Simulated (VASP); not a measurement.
The system is BiTe.

```xyz
2
Lattice="2.4227 1.3988 3.3173 -2.4227 1.3988 3.3173 0.0000 -2.7975 3.3173" Properties=species:S:1:pos:R:3 pbc="T T T"
Bi    0.0000    0.0000    4.9759
Te    0.0000    0.0000    0.0000
```

Base run:

| Quantity | Value |
| --- | --- |
| Program | VASP 6.6.1 |
| Functional | PBEsol |
| Potentials or basis | VASP PAW PBE potentials, release 64 (Bi_d, Te) |
| Cutoff | 500 eV |
| k mesh | 6 × 6 × 6 |
| Occupations | fermi-dirac, width 0.05 eV |
| Spin | no spin polarisation |

Its results: band gap on the k mesh zero (an odd number of electrons rules out a gap without spin polarisation); pressure -2.6 GPa.

Task: The run is repeated on the same cell with these changes: functional from PBEsol to PBE-based screened hybrid with 50 % exact exchange; cutoff from 500 eV to 520 eV; k mesh from 6 × 6 × 6 to 4 × 4 × 4. What comes out?

Result: Band gap on the k mesh zero (an odd number of electrons rules out a gap without spin polarisation); pressure -4.0 GPa.

Several settings changed at once.

Caveats: some runs use coarse meshes; the PAW data sets were made with another functional, which shifts forces and pressure a little; spin-orbit coupling is left out, which moves the levels of the heavy elements; an odd number of electrons without spin polarisation forces a metal; a magnetic or distorted state may lie lower.

Cost: of two timed runs behind this (inputs of 2 atoms), the shorter took 18 s of wall time and the longer 33 min, on one MPI rank of Intel Xeon 8481C or Intel Xeon Platinum 8259CL (Skylake/Cascade Lake). For example: PBEsol single point, 18 s. Launch command: `mpirun -np 1 vasp_std > vasp.out`. The hosts were shared with other jobs.
